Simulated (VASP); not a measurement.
# Al48ZnO72 (a cell with a defect) in VASP: single point with PBE

Aim: the single point of Al48ZnO72 (a cell with a defect) with PBE.

Program: VASP 6.6.1. These are calculated values, not measurements. Logs are shortened: lines on timing, memory, paths and dates and some standing lists are left out, and cuts for length are marked.

**1. The cell of the first run**

The cell holds a defect, 121 atoms: a = 9.548 Å, b = 9.548 Å, c = 13.014 Å, α = 90.00°, β = 90.00°, γ = 120.00°.

**2. Single point, PBE**

INCAR

```
SYSTEM = Al48ZnO72
PREC = Accurate ; ENCUT = 520
EDIFF = 1E-6 ; ISMEAR = -1
SIGMA = 0.05 ; LREAL = Auto
LASPH = .TRUE. ; NELM = 100
ALGO = Normal ; ISIF = 2
LWAVE = .FALSE. ; LCHARG = .FALSE.
GGA = PE ; ISYM = 0
NBANDS = 360 ; LUSENCCL = .FALSE.
```

KPOINTS

```
Automatic mesh
0
Gamma
  1 1 1
  0.25 0.25 0.25
```

POSCAR

```
Al48ZnO72
1.0
    9.5478620000      0.0000000000      0.0000000000
   -4.7739310000      8.2686910000      0.0000000000
    0.0000000000      0.0000000000     13.0135760000
Al O Zn
48 72 1
Direct
    0.3341350000      0.1694040000      0.1858780000
    0.3310680000      0.6703940000      0.1833620000
    0.8344910000      0.1703830000      0.1849080000
    0.8344850000      0.6701580000      0.1847490000
    0.1653580000      0.3340990000      0.0193650000
    0.1669070000      0.8350810000      0.0189760000
[... 113 lines left out ...]
    0.6671240000      0.9872850000      0.9167840000
    0.4999620000      0.4549280000      0.4883800000
```

Potentials or basis: VASP PAW PBE potentials, release 64 (Al, O, Zn).

Started as:

```sh
$ cat potpaw_PBE.64/Al/POTCAR potpaw_PBE.64/O/POTCAR potpaw_PBE.64/Zn/POTCAR > POTCAR
$ mpirun -np 1 vasp_std > vasp.out
```

OUTCAR:

```text
SYSTEM = Al48ZnO72
   PREC = Accurate
   ENCUT = 520
   EDIFF = 1E-6
   ISMEAR = -1
   LREAL = Auto
   LASPH = .TRUE.
   NELM = 100
   ISIF = 2
   GGA = PE
   ISYM = 0

 ion  position               nearest neighbor table
   1  0.334  0.169  0.186-  49 1.85  59 1.86  61 1.87  65 1.98  89 1.98  53 1.99  41 2.65  21 2.80
                            23 2.80  24 2.81  11 3.19   9 3.24  10 3.26
   2  0.331  0.670  0.183-  62 1.84  60 1.85  50 1.87  66 1.95  90 1.98  54 1.99  42 2.63  23 2.78
                            22 2.78  24 2.85  10 3.20   9 3.23  20 3.26  12 3.32
   3  0.834  0.170  0.185-  51 1.85  63 1.86  57 1.87  91 1.96  67 1.97  55 1.98  43 2.65  22 2.79
                            21 2.81  23 2.81  12 3.14   9 3.20  11 3.23
   4  0.834  0.670  0.185-  58 1.85  64 1.86  52 1.86  92 1.97  56 1.98  68 1.98  44 2.65  22 2.79
                            21 2.79  24 2.82  10 3.22  12 3.24  11 3.25
   5  0.165  0.334  0.019-  91 1.85  65 1.86  54 1.86 105 1.96 117 1.97  81 1.97  45 2.65  43 2.79
                            42 2.81  41 2.82  24 3.19  21 3.21  22 3.23
   6  0.167  0.835  0.019-  66 1.85  92 1.85  53 1.85 118 1.96 106 1.97  82 1.98  46 2.64  41 2.78
                            44 2.79  42 2.79  22 3.22  23 3.22  21 3.22
   7  0.668  0.334  0.019-  67 1.85  56 1.86  89 1.86 119 1.96 107 1.97  83 1.98  47 2.65  43 2.79
                            44 2.81  41 2.81  24 3.19  22 3.21  23 3.22
   8  0.667  0.837  0.019-  55 1.85  68 1.86  90 1.86 120 1.96  84 1.97 108 1.98  48 2.64  43 2.78
                            42 2.81  44 2.82  24 3.19  23 3.22  21 3.23
   9  0.165  0.337  0.313-  57 1.85 101 1.86  50 1.87  61 1.88  77 1.99  73 2.02  13 2.65  18 2.77
[... 23 lines left out ...]
  21  0.001  0.003  0.147-  65 1.85  55 1.86  92 1.87  64 1.91  57 1.97  49 2.00  17 2.66   4 2.79
                             1 2.80   3 2.81   5 3.21   6 3.22   8 3.23
  22  0.999  0.502  0.148-  56 1.85  66 1.86  91 1.87  50 1.92  63 1.97  58 1.98  18 2.66   2 2.78
                             3 2.79   4 2.79   7 3.21   6 3.22   5 3.23
  23  0.500  0.002  0.148-  90 1.86  53 1.86  67 1.86  59 1.93  51 1.96  62 1.98  19 2.68   2 2.78
                             1 2.80   3 2.81   7 3.22   8 3.22   6 3.22
  24  0.500  0.501  0.140-  89 1.83  68 1.84  54 1.84  61 1.98  52 2.00  60 2.05  20 2.53   1 2.81
                             4 2.82   2 2.85   5 3.19   7 3.19   8 3.19
  25  1.000  0.999  0.649-  95 1.85  69 1.86 100 1.87  86 1.97 111 1.97 113 1.99  29 2.66  36 2.79
                            35 2.80  33 2.82  16 3.23  14 3.24  13 3.28
  26  0.999  0.498  0.650-  99 1.85  70 1.86  96 1.86  85 1.97 112 1.97 114 1.97  30 2.65  34 2.79
                            36 2.79  35 2.79  14 3.20  13 3.22  15 3.24
  27  0.500  0.996  0.650-  93 1.83  71 1.87  98 1.87  88 1.94 115 1.98 109 1.99  31 2.64  34 2.76
                            35 2.80  33 2.81  15 3.14  16 3.24  14 3.28
  28  0.500  0.505  0.665- 116 1.86 110 1.87  87 1.91  94 1.92  97 1.96  72 1.97 121 2.35  32 2.54
                            34 2.75  36 2.79  33 2.83  16 3.34
  29  0.000  0.000  0.853- 108 1.85 118 1.86  81 1.86 113 1.96 111 1.97  86 1.98  25 2.66  45 2.79
                            48 2.79  46 2.80  44 3.21  41 3.22  43 3.23
  30  1.000  0.500  0.853- 117 1.85 107 1.86  82 1.86 112 1.96 114 1.97  85 1.98  26 2.65  46 2.79
                            47 2.79  45 2.80  42 3.22  43 3.22  44 3.23
  31  0.500  0.000  0.853-  83 1.86 106 1.86 120 1.86 109 1.96 115 1.97  88 1.98  27 2.64  47 2.79
                            48 2.80  46 2.80  42 3.21  41 3.22  43 3.22
  32  0.500  0.500  0.860- 119 1.83 105 1.84  84 1.84  87 1.99 110 2.01 116 2.01  28 2.54  47 2.82
                            45 2.83  48 2.83  41 3.19  44 3.19  42 3.19
  33  0.334  0.164  0.688- 109 1.85 113 1.86  87 1.87  93 1.93  97 1.96  69 2.01  37 2.71  27 2.81
                            25 2.82  28 2.83  46 3.20  47 3.21  45 3.24
  34  0.331  0.667  0.686- 114 1.85  88 1.87 110 1.87  98 1.95  70 1.96  94 1.96  38 2.68  28 2.75
                            27 2.76  26 2.79  46 3.22  45 3.24  48 3.25
  35  0.834  0.165  0.687- 111 1.85  85 1.86 115 1.86  99 1.95  71 1.96  95 1.99  39 2.65  26 2.79
                            25 2.80  27 2.80  48 3.21  45 3.22  47 3.23
  36  0.835  0.666  0.686-  86 1.85 112 1.86 116 1.88  96 1.95 100 1.96  72 1.97  40 2.71  28 2.79
                            26 2.79  25 2.79  46 3.21  47 3.23  48 3.25
  37  0.323  0.145  0.481-  79 1.78 102 1.81  73 1.86  69 1.90  93 2.04  97 2.18 121 2.57  14 2.69
[... 93 lines left out ...]
 119  0.668  0.487  0.919-  32 1.83  44 1.86   7 1.96  47 1.99
 120  0.667  0.987  0.917-  31 1.86  43 1.86  48 1.96   8 1.96
 121  0.500  0.455  0.488-  97 2.01  79 2.02  72 2.03  20 2.12  28 2.35 101 2.44  76 2.47  94 2.47
                            37 2.57  15 2.58  40 2.80  13 2.84  16 3.17  38 3.19

IMPORTANT INFORMATION: All symmetrisations will be switched off!
NOSYMM: (Re-)initialisation of all symmetry stuff for point group C_1.

----------------------------------------------------------------------------------------

                                     Primitive cell

  volume of cell :    1027.4000

  direct lattice vectors                    reciprocal lattice vectors
     9.547862000  0.000000000  0.000000000     0.104735489  0.060469063 -0.000000000
    -4.773931000  8.268691000  0.000000000     0.000000000  0.120938127  0.000000000
     0.000000000  0.000000000 13.013576000     0.000000000 -0.000000000  0.076842829

  length of vectors
     9.547862000  9.547861962 13.013576000     0.120938126  0.120938127  0.076842829

  position of ions in fractional coordinates (direct lattice)
     0.334135000  0.169404000  0.185878000
     0.331068000  0.670394000  0.183362000
     0.834491000  0.170383000  0.184908000
     0.834485000  0.670158000  0.184749000
     0.165358000  0.334099000  0.019365000
     0.166907000  0.835081000  0.018976000
[... 113 lines left out ...]
     0.667124000  0.987285000  0.916784000
     0.499962000  0.454928000  0.488380000

  ion indices of the primitive-cell ions
   primitive index   ion index
                 1           1
                 2           2
                 3           3
                 4           4
                 5           5
                 6           6
[... 96 lines left out ...]
               103         103
               104         104
   k-points           NKPTS =      6   k-points in BZ     NKDIM =      6   number of bands    NBANDS=    360
   number of dos      NEDOS =    301   number of ions     NIONS =    121
   total plane-waves  NPLWV = 508032
   dimension x,y,z NGX =    72 NGY =   72 NGZ =   98
   dimension x,y,z NGXF=   144 NGYF=  144 NGZF=  196
   ions per type =              48  72   1
   NGX,Y,Z   is equivalent  to a cutoff of  12.54, 12.54, 12.52 a.u.
   NGXF,Y,Z  is equivalent  to a cutoff of  25.07, 25.07, 25.04 a.u.
 SYSTEM =  Al48ZnO72
   PREC   = accura    normal or accurate (medium, high low for compatibility)
   ISTART =      0    job   : 0-new  1-cont  2-samecut
   ICHARG =      2    charge: 1-file 2-atom 10-const
   ISPIN  =      1    spin polarized calculation?
   LNONCOLLINEAR =      F non collinear calculations
   LSORBIT =      F    spin-orbit coupling
   LASPH  =      T    aspherical Exc in radial PAW
   ENCUT  =  520.0 eV  38.22 Ry    6.18 a.u.  17.75 17.75 24.20*2*pi/ulx,y,z
   NELM   =    100;   NELMIN=  2; NELMDL= -5     # of ELM steps
   EDIFF  = 0.1E-05   stopping-criterion for ELM
   LREAL  =      T    real-space projection
   EDIFFG = 0.1E-04   stopping-criterion for IOM
   NSW    =      0    number of steps for IOM
   IBRION =     -1    ionic relax: 0-MD 1-quasi-New 2-CG
   NFREE  =      0    steps in history (QN), initial steepest desc. (CG)
   ISIF   =      2    stress and relaxation
   ISYM   =      0    0-nonsym 1-usesym 2-fastsym
   POTIM  = 0.5000    time-step for ionic-motion
   TEBEG  =    0.0;   TEEND  =   0.0 temperature during run
   PSTRESS=    0.0 pullay stress
   NELECT =     588.0000    total number of electrons
   NUPDOWN=      -1.0000    fix difference up-down
   EMIN   =  10.00;   EMAX   =-10.00  energy-range for DOS
   EFERMI =   0.00;   METHOD = LEGACY
   ISMEAR =    -1;   SIGMA  =   0.05  broadening in eV -4-tet -1-fermi 0-gaus
   EFERMI_NEDOS =   21; number of points for ismear=-14 and -15
   IALGO  =     38    algorithm
   IMIX   =      4    mixing-type and parameters
     AMIX     =   0.40;   BMIX     =  1.00
     AMIX_MAG =   1.60;   BMIX_MAG =  1.00
  volume/ion in A,a.u.               =       8.49        57.30
  Fermi-wavevector in a.u.,A,eV,Ry     =   1.359213  2.568540 25.136208  1.847459
  Thomas-Fermi vector in A             =   2.485980
   LORBIT       =      0    0 simple, 1 ext, 2 COOP (PROOUT), +10 PAW based schemes
   GGA     = PE    functional components
   LHFCALC =     F    Hartree Fock is set to
   AEXX    =    0.0000 exact exchange contribution
   IVDW    =     0    specifies the selected vdW correction
   LEPSILON=     F    determine dielectric tensor
   LRPA    =     F    only Hartree local field effects (RPA)
 non-spin polarized calculation
  energy-cutoff  :      520.00
  volume of cell :     1027.40
 maximum number of plane-waves:     27659
 NGX is ok and might be reduce to    72

 number of electron     587.9999948 magnetization

 Free energy of the ion-electron system (eV)
  ---------------------------------------------------
  ext. energy  EPLUGINS =         0.00000000
  ---------------------------------------------------
  free energy    TOTEN  =      -887.91106419 eV

  energy without entropy =     -887.91106419  energy(sigma->0) =     -887.91106419

 E-fermi :  12.0853     XC(G=0): -11.7259

 val. band max:       10.9418461666   @ k =  -0.2500   0.5000   0.2500
 cond. band min:      13.2332615504   @ k =   0.5000   0.2500   0.2500
 fundamental gap:      2.2914153839
 Fermi energy:        12.0853022885

 k-point     1 :       0.2500    0.2500    0.2500
  band No.  band energies     occupation
      1     -12.8934      2.00000
      2     -12.6820      2.00000
      3     -12.6091      2.00000
      4     -12.6012      2.00000
      5     -12.4009      2.00000
      6     -12.3834      2.00000
[... 1843 lines left out ...]
    305      15.3756      0.00000
    306      15.4351      0.00000
 [bands above 306 left out]

------------------------ aborting loop because EDIFF is reached ----------------------------------------

  FORCE on cell =-STRESS in cart. coord.  units (eV):
  Direction    XX          YY          ZZ          XY          YZ          ZX
  --------------------------------------------------------------------------------------
  -------------------------------------------------------------------------------------
  Total       64.3476849     70.3842126     65.7442793     -4.9809160     -4.4928859      1.8857161
  in kB      100.3468999    109.7605539    102.5248170     -7.7674819     -7.0064241      2.9406771
  external PRESSURE =     104.2107569 kB  Pullay stress =       0.0000000 kB

 VOLUME and BASIS-vectors are now :
 -----------------------------------------------------------------------------
  energy-cutoff  :      520.00
  volume of cell :     1027.40
      direct lattice vectors                 reciprocal lattice vectors
     9.547862000  0.000000000  0.000000000     0.104735489  0.060469063 -0.000000000
    -4.773931000  8.268691000  0.000000000     0.000000000  0.120938127  0.000000000
     0.000000000  0.000000000 13.013576000     0.000000000 -0.000000000  0.076842829

 POSITION                                       TOTAL-FORCE (eV/Angst)
 -----------------------------------------------------------------------------------
      2.38155      1.40075      2.41894         0.000621      0.008599      0.026560
     -0.03942      5.54328      2.38620        -0.006465     -0.004000      0.022730
      7.15421      1.40884      2.40631        -0.006422      0.002821      0.025230
      4.76826      5.54133      2.40425        -0.013971     -0.008847      0.032122
     -0.01615      2.76256      0.25201        -0.001880      0.006545      0.021551
     -2.39301      6.90503      0.24695        -0.004095      0.009168      0.021476
[... 113 lines left out ...]
      1.65638      8.16355     11.93064        -0.030122      0.053496      0.000852
      2.60177      3.76166      6.35557        -0.093713      0.195177     -0.194761
 -----------------------------------------------------------------------------------
    total drift:                                0.000186      0.014063     -0.040730

  FREE ENERGIE OF THE ION-ELECTRON SYSTEM (eV)
  ---------------------------------------------------
  free  energy   TOTEN  =      -887.9110641944 eV

  energy  without entropy=     -887.9110641939  energy(sigma->0) =     -887.91106419
```

Run time: 9.4 min. Hardware: 1 × NVIDIA H100 80GB with 1 thread of AMD EPYC 7R13 (Zen 3), shared host; peak memory 2.6 GiB.

Results:

```
Free energy            : -887.9111 eV
Pressure               : 10.4 GPa
Largest force          : 0.291 eV/Å
Band gap on the k mesh : 2.29 eV
```

Forces on the atoms (eV/Å):
```
Al   0.001  0.009  0.027
Al  -0.006 -0.004  0.023
Al  -0.006  0.003  0.025
Al  -0.014 -0.009  0.032
Al  -0.002  0.007  0.022
Al  -0.004  0.009  0.021
Al  -0.004  0.003  0.022
Al  -0.003  0.004  0.023
Al  -0.005  0.003 -0.024
Al   0.004 -0.005 -0.033
Al  -0.022  0.015 -0.030
Al  -0.008 -0.025 -0.034
Al  -0.017 -0.010  0.026
Al   0.002 -0.010  0.026
Al   0.030 -0.002  0.019
Al   0.000  0.001  0.013
Al  -0.001  0.004  0.021
Al  -0.001  0.010  0.018
Al  -0.003  0.008  0.013
Al  -0.003 -0.039  0.014
Al   0.004 -0.005 -0.024
Al   0.005  0.002 -0.020
Al   0.001 -0.002 -0.015
Al   0.006  0.011 -0.005
Al   0.001 -0.003 -0.018
Al   0.007  0.007 -0.016
Al   0.003 -0.009 -0.011
Al   0.000  0.013  0.038
Al  -0.001  0.002  0.018
Al  -0.002  0.001  0.017
Al  -0.003  0.000  0.023
Al  -0.004  0.002  0.027
Al  -0.008  0.004  0.025
Al  -0.017  0.000  0.030
Al   0.003  0.003  0.030
Al  -0.004 -0.002  0.021
Al  -0.011 -0.009 -0.023
Al   0.001  0.022 -0.022
Al   0.002 -0.003 -0.012
Al   0.015  0.005 -0.027
Al   0.003 -0.008 -0.022
Al   0.002 -0.006 -0.018
Al   0.001 -0.003 -0.022
Al   0.001  0.002 -0.019
Al   0.002 -0.009 -0.025
Al  -0.001 -0.004 -0.030
Al   0.006  0.001 -0.024
Al   0.005  0.001 -0.019
O    0.057 -0.003 -0.003
O    0.061  0.002 -0.007
O    0.055  0.002 -0.005
O    0.078 -0.005 -0.006
O    0.027 -0.057 -0.006
O    0.028 -0.059 -0.004
O    0.030 -0.052 -0.007
O    0.028 -0.055 -0.008
O   -0.027  0.052  0.004
O   -0.024  0.050  0.009
O   -0.031  0.037 -0.007
O   -0.025  0.050  0.016
O   -0.022 -0.061  0.009
O   -0.036 -0.046  0.006
O   -0.022 -0.052  0.003
O   -0.016 -0.039 -0.009
O   -0.059  0.001  0.003
O   -0.061 -0.003  0.000
O   -0.059  0.003  0.001
O   -0.056  0.003 -0.003
O   -0.036 -0.035  0.009
O   -0.028 -0.040  0.007
O   -0.031 -0.050 -0.001
O    0.117 -0.008  0.110
O    0.032 -0.037  0.000
O    0.031 -0.057 -0.005
O    0.027 -0.048 -0.004
O    0.029 -0.044  0.022
O   -0.042  0.005 -0.004
O   -0.055  0.017  0.002
O   -0.014 -0.091 -0.093
O   -0.060 -0.010  0.018
O   -0.030 -0.050  0.000
O   -0.027 -0.052 -0.002
O   -0.033 -0.048  0.000
O   -0.034 -0.046  0.001
O    0.029 -0.055 -0.007
O    0.032 -0.053 -0.002
O    0.033 -0.061 -0.010
O    0.035 -0.051 -0.014
O    0.033  0.049 -0.002
O    0.031  0.051 -0.009
O    0.028  0.048  0.000
O    0.031  0.050 -0.003
O    0.048  0.010  0.004
O    0.040  0.029 -0.008
O    0.052 -0.010  0.003
O    0.058 -0.002 -0.002
O   -0.108 -0.069  0.118
O   -0.019  0.053  0.003
O   -0.037  0.050  0.005
O   -0.033  0.054  0.014
O   -0.007  0.024  0.000
O    0.038  0.027 -0.010
O    0.029  0.049  0.007
O    0.055  0.044  0.006
O    0.061 -0.003 -0.007
O    0.061 -0.001 -0.005
O    0.061 -0.001 -0.002
O    0.059 -0.005  0.000
O   -0.062  0.005  0.001
O   -0.058 -0.007  0.000
O   -0.064  0.000 -0.002
O   -0.063 -0.002 -0.003
O    0.029  0.053 -0.003
O    0.026  0.053 -0.001
O    0.026  0.051 -0.005
O    0.028  0.052 -0.005
O   -0.025  0.056  0.008
O   -0.027  0.052  0.004
O   -0.026  0.053  0.000
O   -0.030  0.053  0.001
Zn  -0.094  0.195 -0.195
```

Stress tensor (GPa, compression positive):
```
10.03 -0.78  0.29
-0.78 10.98 -0.70
 0.29 -0.70 10.25
```
